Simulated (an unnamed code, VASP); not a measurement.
**ZnSnN2: VASP beside the unnamed code**

```xyz
32
Lattice="11.6260 -0.0200 0.0080 -0.0115 6.7967 0.0001 0.0037 0.0001 5.4941" Properties=species:S:1:pos:R:3 pbc="T T T"
Zn    3.4116    5.9620    5.4348
Zn    5.1719    2.5426    2.8028
Zn    3.4963    2.5288    5.4625
Zn    2.5301    4.1975    2.7591
Zn    0.6735    0.8189    5.5067
Zn    5.9961    4.1882    5.4789
Zn   11.2393    5.9441    2.8153
Zn    5.9912    0.8729    5.4876
Sn    2.4952    0.8837    2.7610
Sn    0.7202    4.3086    5.5106
Sn    5.2041    5.9048    2.7848
Sn    9.3236    5.9340    5.5199
Sn    8.0368    0.8085    2.7634
Sn   11.2837    2.5203    2.7628
Sn    9.2211    2.5434    5.4703
Sn    8.0466    4.2556    2.7649
N     3.3562    2.5658    1.9834
N     2.5589    4.2317    4.7570
N     5.3706    5.9277    4.8228
N     0.4559    0.8164    2.0434
N     3.3095    5.9203    1.9913
N     2.4808    0.8554    4.8141
N     5.4029    2.5282    4.7471
N     0.4351    4.2896    2.0805
N     9.1664    2.5268    2.1096
N     8.2509    4.2589    4.8548
N    11.2371    5.9439    4.8410
N     6.1796    0.8337    2.0168
N     9.1823    5.9374    2.1330
N     8.2971    0.8154    4.8458
N    11.2013    2.5537    4.8625
N     6.1879    4.2102    2.0103
```

Alike in both runs: functional PBEsol; k mesh 2 × 3 × 4; occupations gaussian, width 0.05 eV; no spin polarisation.

The unnamed code relaxed the structure, and its values are those at the end. VASP's run is a single point on that final structure, the one shown.

|  | VASP | unnamed code |
| --- | --- | --- |
| version | VASP 6.6.1 | unnamed code |
| potentials or method | VASP PAW PBE potentials, release 64 (Zn, Sn_d, N) | scalar-relativistic, plane waves, PAW |
| plane-wave cutoff (eV) | 600 | 420 |
| valence electrons in the cell | 288 | 288 |

VASP gave:

| Property | Result |
| --- | --- |
| gap on the k mesh at the Fermi level (eV) | none |
| pressure (GPa) | 0.2 |
| rms of the force components (eV/Å) | 0.010 |

Estimate the unnamed code's values.

gap on the k mesh at the Fermi level (eV): none; pressure (GPa): 0.0; rms of the force components (eV/Å): 0.001.

VASP's potentials were made for PBE, not for PBEsol. A gap of «none» marks a metal or a gap that the smearing closes.

Run times:

|  | VASP | unnamed code |
| --- | --- | --- |
| wall time | not given | 141 s |
| run on | 4 cores (one MPI rank each) | 8 threads |
| processor | Intel Xeon Platinum 8375C (Ice Lake) | Intel Xeon 6975P-C (Granite Rapids) |
| launch command | `mpirun -np 4 vasp_std > vasp.out` | `dft run input.yaml --threads 8 --pin off --max-ram 32768MiB --backend cpu --events-out ev --progress --plain --runs-dir out` |

Each run was timed once on a shared host, so it is rough. The unnamed code's time covers its whole relaxation, of 11 steps. The unnamed code was a development build. These times show the scale of the cost.
